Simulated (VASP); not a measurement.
# LaSi15C15 (a cell with a defect) in VASP: relaxation of the atoms with PBE

Aim: the relaxation of the atoms of LaSi15C15 (a cell with a defect) with PBE.

Program: VASP 6.6.1. These are calculated values, not measurements. Logs are shortened: lines on timing, memory, paths and dates and some standing lists are left out, and cuts for length are marked.

### 1 The cell of the first run

The cell holds a defect, 31 atoms: a = 7.586 Å, b = 7.586 Å, c = 7.586 Å, α = 109.47°, β = 109.47°, γ = 109.47°.

### 2 Relaxation of the atoms, PBE, collinear spin

The input, INCAR:

```
PREC     = Accurate       # precision mode
ENCUT    = 520            # plane-wave cutoff, eV
EDIFF    = 1E-7           # SCF threshold, eV
ISMEAR   = -1             # smearing method
SIGMA    = 0.01           # smearing width, eV
LREAL    = Auto         
LASPH    = True           # aspherical terms in the spheres
NELM     = 200            # most SCF steps
ALGO     = Normal         # electronic algorithm
ISIF     = 2              # what is computed and relaxed
LWAVE    = False          # write WAVECAR
LCHARG   = False          # write CHGCAR
ISPIN    = 2              # spin polarisation
MAGMOM   = 0.03 0 0 0.03 0 0 0 0 0 0 0 0.03 0 0 0 0.04 0.01 0.01 0.01 0.01 0.02 0.02 0.01 0.01 0.02 0.01 0.02 0.01 0.01 0.02 0.02 # initial moments
LORBIT   = 11             # projections on sites
NUPDOWN  = 1.0            # fixed moment
LMAXMIX  = 6              # l up to which the mixer works
GGA      = PE             # functional
IBRION   = 2              # ionic algorithm
NSW      = 90             # ionic steps
EDIFFG   = -0.02          # ionic threshold
NELECT   = 129.0        
GGA_COMPAT= False        
NELMIN   = 4
```

The input, KPOINTS:

```
Automatic mesh
0
Gamma
  1 1 1
  0.25 0.25 0.25
```

The input, POSCAR:

```
LaSi15C15
1.0
   -4.3797050000      4.3797050000     -4.3797050000
    4.3797050000      4.3797050000      4.3797050000
    4.3797050000     -4.3797050000     -4.3797050000
Si La C
15 1 15
Direct
    0.0000000000      0.0000000000      0.7500000000
    0.0000000000      0.2500000000      0.5000000000
    0.0000000000      0.5000000000      0.2500000000
    0.0000000000      0.7500000000      0.0000000000
    0.2500000000      0.0000000000      0.5000000000
    0.2500000000      0.5000000000      0.0000000000
    0.2500000000      0.7500000000      0.7500000000
    0.5000000000      0.0000000000      0.2500000000
    0.5000000000      0.2500000000      0.0000000000
    0.5000000000      0.5000000000      0.7500000000
    0.5000000000      0.7500000000      0.5000000000
    0.7500000000      0.0000000000      0.0000000000
    0.7500000000      0.2500000000      0.7500000000
    0.7500000000      0.5000000000      0.5000000000
    0.7500000000      0.7500000000      0.2500000000
    0.2500000000      0.2500000000      0.2500000000
    0.0000000000      0.2500000000      0.7500000000
    0.0000000000      0.5000000000      0.5000000000
    0.0000000000      0.7500000000      0.2500000000
    0.2500000000      0.0000000000      0.7500000000
    0.2500000000      0.2500000000      0.5000000000
    0.2500000000      0.5000000000      0.2500000000
    0.2500000000      0.7500000000      0.0000000000
    0.5000000000      0.0000000000      0.5000000000
    0.5000000000      0.2500000000      0.2500000000
    0.5000000000      0.5000000000      0.0000000000
    0.5000000000      0.7500000000      0.7500000000
    0.7500000000      0.0000000000      0.2500000000
    0.7500000000      0.2500000000      0.0000000000
    0.7500000000      0.5000000000      0.7500000000
    0.7500000000      0.7500000000      0.5000000000
```

Potentials or basis: VASP PAW PBE potentials, release 64 (Si, La, C).

Command:

```sh
cat potpaw_PBE.64/Si/POTCAR potpaw_PBE.64/La/POTCAR potpaw_PBE.64/C/POTCAR > POTCAR
mpirun -np 1 vasp_std > vasp.out
```

OUTCAR:

```text
PREC = Accurate
   ENCUT = 520
   EDIFF = 1E-7
   ISMEAR = -1
   LREAL = Auto
   LASPH = True
   NELM = 200
   ISIF = 2
   ISPIN = 2
   LORBIT = 11
   NUPDOWN = 1.0
   GGA = PE
   IBRION = 2
   NSW = 90
   EDIFFG = -0.02
   NELECT = 129.0
   NELMIN = 4

 ion  position               nearest neighbor table
   1  0.000  0.000  0.750-  17 1.90  20 1.90  31 1.90   9 3.10   6 3.10  14 3.10  11 3.10  13 3.10
                            16 3.10   5 3.10   2 3.10   7 3.10  15 3.10   4 3.10  12 3.10
   2  0.000  0.250  0.500-  17 1.90  18 1.90  21 1.90  28 1.90   7 3.10  10 3.10  15 3.10   8 3.10
                            16 3.10   5 3.10   6 3.10   1 3.10   3 3.10  12 3.10  13 3.10  14 3.10
   3  0.000  0.500  0.250-  18 1.90  19 1.90  22 1.90  29 1.90   5 3.10  11 3.10  12 3.10   9 3.10
                            16 3.10   2 3.10   6 3.10   7 3.10   4 3.10  13 3.10  14 3.10  15 3.10
   4  0.000  0.750  0.000-  19 1.90  23 1.90  30 1.90  16 3.10   8 3.10  13 3.10  10 3.10  15 3.10
                             3 3.10   5 3.10   6 3.10   7 3.10  14 3.10   1 3.10  12 3.10
   5  0.250  0.000  0.500-  19 1.90  20 1.90  21 1.90  24 1.90  10 3.10  13 3.10   3 3.10  15 3.10
                            16 3.10   7 3.10   8 3.10   9 3.10   1 3.10   4 3.10  11 3.10   2 3.10
   6  0.250  0.500  0.000-  17 1.90  22 1.90  23 1.90  26 1.90   8 3.10  15 3.10   1 3.10  13 3.10
                            16 3.10   7 3.10   3 3.10   9 3.10  10 3.10   2 3.10  11 3.10   4 3.10
   7  0.250  0.750  0.750-  18 1.90  20 1.90  23 1.90  27 1.90   9 3.10  12 3.10   2 3.10  14 3.10
                             4 3.10   5 3.10   6 3.10   8 3.10   1 3.10   3 3.10  10 3.10  11 3.10
   8  0.500  0.000  0.250-  23 1.90  24 1.90  25 1.90  28 1.90   2 3.10  14 3.10   6 3.10   4 3.10
                            16 3.10   9 3.10  11 3.10  12 3.10  13 3.10   7 3.10   5 3.10  15 3.10
   9  0.500  0.250  0.000-  20 1.90  25 1.90  26 1.90  29 1.90   3 3.10  15 3.10   7 3.10   1 3.10
[... 16 lines left out ...]
  18  0.000  0.500  0.500-   2 1.90   3 1.90   7 1.90  14 1.90
  19  0.000  0.750  0.250-   3 1.90   4 1.90   5 1.90  15 1.90
  20  0.250  0.000  0.750-   1 1.90   5 1.90   7 1.90   9 1.90
  21  0.250  0.250  0.500-   2 1.90   5 1.90  10 1.90  16 1.90
  22  0.250  0.500  0.250-   3 1.90   6 1.90  11 1.90  16 1.90
  23  0.250  0.750  0.000-   4 1.90   6 1.90   7 1.90   8 1.90
  24  0.500  0.000  0.500-   5 1.90   8 1.90  11 1.90  13 1.90
  25  0.500  0.250  0.250-   8 1.90   9 1.90  14 1.90  16 1.90
  26  0.500  0.500  0.000-   6 1.90   9 1.90  10 1.90  15 1.90
  27  0.500  0.750  0.750-   7 1.90  10 1.90  11 1.90  12 1.90
  28  0.750  0.000  0.250-   2 1.90   8 1.90  12 1.90  15 1.90
  29  0.750  0.250  0.000-   3 1.90   9 1.90  12 1.90  13 1.90
  30  0.750  0.500  0.750-   4 1.90  10 1.90  13 1.90  14 1.90
  31  0.750  0.750  0.500-   1 1.90  11 1.90  14 1.90  15 1.90

  LATTYP: Found a body centered cubic cell.
 ALAT       =     8.7594100000

  Lattice vectors:

 A1 = (  -4.3797050000,   4.3797050000,  -4.3797050000)
 A2 = (   4.3797050000,   4.3797050000,   4.3797050000)
 A3 = (   4.3797050000,  -4.3797050000,  -4.3797050000)

Analysis of symmetry for initial positions (statically):
=====================================================================
 Subroutine PRICEL returns:
 Original cell was already a primitive cell.

 Routine SETGRP: Setting up the symmetry group for a
 body centered cubic supercell.

 Subroutine GETGRP returns: Found  6 space group operations
 (whereof  6 operations were pure point group operations)
 out of a pool of 48 trial point group operations.

The static configuration has the point symmetry C_3v.

Analysis of symmetry for dynamics (positions and initial velocities):
=====================================================================
 Subroutine PRICEL returns:
 Original cell was already a primitive cell.

 Routine SETGRP: Setting up the symmetry group for a
 body centered cubic supercell.

 Subroutine GETGRP returns: Found  6 space group operations
 (whereof  6 operations were pure point group operations)
 out of a pool of 48 trial point group operations.

The dynamic configuration has the point symmetry C_3v.

Analysis of structural, dynamic, and magnetic symmetry:
=====================================================================
 Subroutine PRICEL returns:
 Original cell was already a primitive cell.

 Routine SETGRP: Setting up the symmetry group for a
 body centered cubic supercell.

 Subroutine GETGRP returns: Found  6 space group operations
 (whereof  6 operations were pure point group operations)
 out of a pool of 48 trial point group operations.

[... 146 lines left out ...]
   NUPDOWN=       1.0000    fix difference up-down
   EMIN   =  10.00;   EMAX   =-10.00  energy-range for DOS
   EFERMI =   0.00;   METHOD = LEGACY
   ISMEAR =    -1;   SIGMA  =   0.01  broadening in eV -4-tet -1-fermi 0-gaus
   EFERMI_NEDOS =   21; number of points for ismear=-14 and -15
   IALGO  =     38    algorithm
   IMIX   =      4    mixing-type and parameters
     AMIX     =   0.40;   BMIX     =  1.00
     AMIX_MAG =   1.60;   BMIX_MAG =  1.00
  volume/ion in A,a.u.               =      10.84        73.15
  Fermi-wavevector in a.u.,A,eV,Ry     =   1.189798  2.248392 19.260668  1.415619
  Thomas-Fermi vector in A             =   2.325897
   LORBIT       =     11    0 simple, 1 ext, 2 COOP (PROOUT), +10 PAW based schemes
   GGA     = PE    functional components
   LHFCALC =     F    Hartree Fock is set to
   AEXX    =    0.0000 exact exchange contribution
   IVDW    =     0    specifies the selected vdW correction
   LEPSILON=     F    determine dielectric tensor
   LRPA    =     F    only Hartree local field effects (RPA)
 conjugate gradient relaxation of ions
 spin polarized calculation
  energy-cutoff  :      520.00
  volume of cell :      336.04
 maximum number of plane-waves:      9024
 NGX is ok and might be reduce to    56
   NGX = 29   NGY = 29   NGZ = 29

--------------------------------------- Ionic step        1  -------------------------------------------

 number of electron     128.9999991 magnetization       0.9999999

 Free energy of the ion-electron system (eV)
  ---------------------------------------------------
  ext. energy  EPLUGINS =         0.00000000
  ---------------------------------------------------
  free energy    TOTEN  =      -236.40065004 eV

  energy without entropy =     -236.38445180  energy(sigma->0) =     -236.39255092

------------------------ aborting loop because EDIFF is reached ----------------------------------------

  FORCE on cell =-STRESS in cart. coord.  units (eV):
  Direction    XX          YY          ZZ          XY          YZ          ZX
  --------------------------------------------------------------------------------------
  -------------------------------------------------------------------------------------
  Total       -1.9471757     -1.9471757     -1.9471757     -4.4866555      4.4866555      4.4866555
  in kB       -9.2837013     -9.2837013     -9.2837013    -21.3913766     21.3913766     21.3913766
  external PRESSURE =      -9.2837013 kB  Pullay stress =       0.0000000 kB
[... 176 lines left out ...]
  FREE ENERGIE OF THE ION-ELECTRON SYSTEM (eV)
  ---------------------------------------------------
  free  energy   TOTEN  =      -241.7466154471 eV

  energy  without entropy=     -241.7465883290  energy(sigma->0) =     -241.74660189

[... ionic steps 4 to 21 ...]

--------------------------------------- Ionic step       22  -------------------------------------------

 number of electron     129.0000003 magnetization       1.0000000

------------------------ aborting loop because EDIFF is reached ----------------------------------------
[... 125 lines left out ...]
--------------------------------------- Ionic step       24  -------------------------------------------

 number of electron     129.0000003 magnetization       1.0000000

 Free energy of the ion-electron system (eV)
  ---------------------------------------------------
  ext. energy  EPLUGINS =         0.00000000
  ---------------------------------------------------
  free energy    TOTEN  =      -242.41849577 eV

  energy without entropy =     -242.41849577  energy(sigma->0) =     -242.41849577

 E-fermi :   8.6024     XC(G=0): -11.2463

 val. band max:        8.4552974382   @ k =   0.2500   0.2500   0.2500
 cond. band min:       8.8512383709   @ k =   0.2500   0.2500   0.2500
 fundamental gap:      0.3959409327
 Fermi energy:         8.7315394104

 spin component 1

 k-point     1 :       0.2500    0.2500    0.2500
  band No.  band energies     occupation
      1     -22.2030      1.00000
      2      -7.0882      1.00000
      3      -7.0882      1.00000
      4      -6.7861      1.00000
      5      -5.7015      1.00000
      6      -5.7015      1.00000
[... 68 lines left out ...]
     75      12.0082      0.00000
     76      12.0082      0.00000
 Fermi energy:         8.6023703691

 spin component 2

 k-point     1 :       0.2500    0.2500    0.2500
  band No.  band energies     occupation
      1     -22.1647      1.00000
      2      -7.0630      1.00000
      3      -7.0630      1.00000
      4      -6.6983      1.00000
      5      -5.6763      1.00000
      6      -5.6763      1.00000
[... 68 lines left out ...]
     75      12.0785      0.00000
     76      12.0785      0.00000
 [bands above 76 left out]

------------------------ aborting loop because EDIFF is reached ----------------------------------------

  FORCE on cell =-STRESS in cart. coord.  units (eV):
  Direction    XX          YY          ZZ          XY          YZ          ZX
  --------------------------------------------------------------------------------------
  -------------------------------------------------------------------------------------
  Total       -3.9543994     -3.9543994     -3.9543994      0.3777620     -0.3777620     -0.3777620
  in kB      -18.8536980    -18.8536980    -18.8536980      1.8010851     -1.8010851     -1.8010851
  external PRESSURE =     -18.8536980 kB  Pullay stress =       0.0000000 kB
[... 46 lines left out ...]
  FREE ENERGIE OF THE ION-ELECTRON SYSTEM (eV)
  ---------------------------------------------------
  free  energy   TOTEN  =      -242.4184957666 eV

  energy  without entropy=     -242.4184957666  energy(sigma->0) =     -242.41849577

 reached required accuracy - stopping structural energy minimisation

 total charge

# of ion       s       p       d       f       tot
--------------------------------------------------
    1        0.736   0.937   0.000   0.000   1.673
    2        0.696   0.957   0.000   0.000   1.653
    3        0.696   0.957   0.000   0.000   1.653
    4        0.736   0.937   0.000   0.000   1.673
    5        0.696   0.957   0.000   0.000   1.653
    6        0.696   0.957   0.000   0.000   1.653
[... 23 lines left out ...]
   30        0.834   1.703   0.000   0.000   2.537
   31        0.834   1.703   0.000   0.000   2.537
--------------------------------------------------
tot         25.211  45.434   1.055   0.231  71.931

 magnetization (x)

# of ion       s       p       d       f       tot
--------------------------------------------------
    1        0.005   0.047   0.000   0.000   0.052
    2        0.002   0.002   0.000   0.000   0.004
    3        0.002   0.002   0.000   0.000   0.004
    4        0.005   0.047   0.000   0.000   0.052
    5        0.002   0.002   0.000   0.000   0.004
    6        0.002   0.002   0.000   0.000   0.004
[... 23 lines left out ...]
   30        0.001   0.019   0.000   0.000   0.020
   31        0.001   0.019   0.000   0.000   0.020
--------------------------------------------------
tot          0.039   0.352   0.026   0.003   0.420
```

Run time: 1.7 h. Hardware: 1 thread of Intel Xeon 8259CL, shared host; peak memory 0.61 GiB.

What came out:

```yaml
Free_energy: -242.4185 eV
Energy_gained_by_relaxing: 194.1 meV/atom
Ionic_steps: 24
Largest_force_after_relaxing: 0.018 eV/Å
Net_moment: 1.00 μB per cell
Site_moments: Si +0.05, +0.00, +0.01 (each value once); La +0.06; C +0.01, +0.02 (each value once) μB
Valence_electrons_inside_the_program's_atomic_spheres: Si 1.67, 1.65 (each value once); La 8.95; C 2.52, 2.54, 2.57 (each value once)
```

Forces on the atoms (eV/Å):
```
Si   0.008 -0.001 -0.008
Si   0.002 -0.008  0.006
Si   0.002 -0.006  0.008
Si   0.008  0.008  0.001
Si  -0.006 -0.008 -0.002
Si  -0.006  0.002  0.008
Si  -0.003  0.002 -0.002
Si  -0.008 -0.006 -0.002
Si  -0.008  0.002  0.006
Si  -0.003 -0.002  0.003
Si  -0.003 -0.003  0.002
Si  -0.001  0.008 -0.008
Si   0.002  0.002  0.003
Si  -0.002 -0.003  0.003
Si   0.002 -0.003 -0.002
La   0.002  0.002 -0.002
C   -0.008 -0.001  0.007
C    0.002 -0.003  0.003
C   -0.008 -0.007  0.001
C   -0.007 -0.001  0.008
C    0.008  0.015 -0.008
C    0.008  0.008 -0.015
C   -0.007 -0.008  0.001
C   -0.003 -0.003 -0.002
C    0.015  0.008 -0.008
C   -0.003  0.002  0.003
C    0.002  0.008 -0.008
C   -0.001 -0.007  0.008
C   -0.001 -0.008  0.007
C    0.008  0.008 -0.002
C    0.008  0.002 -0.008
```

The path:
```csv
step,energy change (eV),largest force (eV/Å),pressure (GPa)
1,0.0000,12.0122,-0.93
2,-3.5636,6.7515,-1.72
3,-5.3460,2.1257,-3.32
4,-5.3482,2.1014,-3.33
5,-5.8363,0.6765,-2.90
6,-5.8364,0.6915,-2.89
7,-5.9225,0.3006,-2.65
8,-5.9240,0.2459,-2.69
9,-5.9513,0.1892,-2.50
10,-5.9529,0.2230,-2.43
11,-5.9638,0.1595,-2.41
12,-5.9649,0.1814,-2.39
13,-5.9753,0.1416,-2.34
14,-5.9878,0.1605,-2.23
15,-5.9956,0.1502,-2.16
16,-6.0015,0.1853,-2.05
17,-6.0094,0.1171,-1.99
18,-6.0099,0.1110,-1.97
19,-6.0136,0.0802,-1.95
20,-6.0147,0.0755,-1.94
21,-6.0173,0.0324,-1.90
22,-6.0176,0.0362,-1.89
23,-6.0178,0.0237,-1.89
24,-6.0178,0.0183,-1.89
```

Final structure:
```cif
data_structure
_symmetry_space_group_name_H-M 'P 1'
_symmetry_Int_Tables_number 1
_cell_length_a 7.5859
_cell_length_b 7.5859
_cell_length_c 7.5859
_cell_angle_alpha 109.471
_cell_angle_beta 109.471
_cell_angle_gamma 109.471
_cell_volume 336.04
loop_
_atom_site_label
_atom_site_type_symbol
_atom_site_fract_x
_atom_site_fract_y
_atom_site_fract_z
_atom_site_occupancy
Si1 Si 0.99607 0.99607 0.71073 1
Si2 Si 0.00517 0.25609 0.50811 1
Si3 Si 0.00517 0.50811 0.25609 1
Si4 Si 0.99607 0.71073 0.99607 1
Si5 Si 0.25609 0.00517 0.50811 1
Si6 Si 0.25609 0.50811 0.00517 1
Si7 Si 0.24866 0.74985 0.74985 1
Si8 Si 0.50811 0.00517 0.25609 1
Si9 Si 0.50811 0.25609 0.00517 1
Si10 Si 0.50022 0.50022 0.75455 1
Si11 Si 0.50022 0.75455 0.50022 1
Si12 Si 0.71073 0.99607 0.99607 1
Si13 Si 0.74985 0.24866 0.74985 1
Si14 Si 0.75455 0.50022 0.50022 1
Si15 Si 0.74985 0.74985 0.24866 1
La1 La 0.18963 0.18963 0.18963 1
C1 C 0.00106 0.25335 0.75822 1
C2 C 0.00568 0.50446 0.50446 1
C3 C 0.00106 0.75822 0.25335 1
C4 C 0.25335 0.00106 0.75822 1
C5 C 0.25159 0.25159 0.53243 1
C6 C 0.25159 0.53243 0.25159 1
C7 C 0.25335 0.75822 0.00106 1
C8 C 0.50446 0.00568 0.50446 1
C9 C 0.53243 0.25159 0.25159 1
C10 C 0.50446 0.50446 0.00568 1
C11 C 0.49673 0.74660 0.74660 1
C12 C 0.75822 0.00106 0.25335 1
C13 C 0.75822 0.25335 0.00106 1
C14 C 0.74660 0.49673 0.74660 1
C15 C 0.74660 0.74660 0.49673 1
```

Caveat: the k points lie up to 1.01 Å⁻¹ apart, too coarse for converged energies, forces and pressures; the cell carries a net charge on a neutralising background, which shifts energy and pressure; the cell is charged against a uniform background, so pressure and absolute levels hang on convention; spin-orbit coupling is left out, which moves the levels of the heavy elements; the total moment is fixed, so each spin has its own Fermi level and the state may be an excited one.
